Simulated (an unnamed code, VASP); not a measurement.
One calculation of ZrSi2, two programs

```
CELL_PARAMETERS angstrom
-2.66136 2.66136 2.29918
2.66136 -2.66136 2.29918
2.66136 2.66136 -2.29918
ATOMIC_POSITIONS crystal
Zr 0.00000 0.00000 0.00000
Si 0.50000 0.00000 0.50000
Si 0.00000 0.50000 0.50000
```

Alike in both runs: functional PBE; k mesh 6 × 6 × 6; occupations gaussian, width 0.1 eV; no spin polarisation.

The unnamed code relaxed the structure, and its values are those at the end. VASP's run is a single point on that final structure, the one shown.

|  | VASP | unnamed code |
| --- | --- | --- |
| version | VASP 6.6.1 | unnamed code |
| potentials or method | VASP PAW PBE potentials, release 64 (Zr_sv, Si) | scalar-relativistic, plane waves, PAW |
| plane-wave cutoff (eV) | 520 | 420 |
| valence electrons in the cell | 20 | 20 |

|  | VASP | unnamed code | unnamed code less VASP |
| --- | --- | --- | --- |
| gap on the k mesh at the Fermi level (eV) | none | none | - |
| pressure (GPa) | 0.0 | 0.0 | +0.02 |

A gap of «none» marks a metal or a gap that the smearing closes.

Run times:

|  | unnamed code | VASP |
| --- | --- | --- |
| wall time | 17 s | not given |
| run on | 1 thread | 1 core |
| processor | Intel Xeon 6975P-C (Granite Rapids) | virtual AMD Turin |
| launch command | `dft run input.yaml --threads 1 --pin off --max-ram 2560MiB --backend cpu --events-out ev --progress --plain --runs-dir out` | `mpirun -np 1 vasp_std > vasp.out` |

Each time is that of a single run on a host shared with other jobs, which can slow it. The unnamed code's time covers its whole relaxation, of 17 steps. The unnamed code was a development build. These times show the scale of the cost.
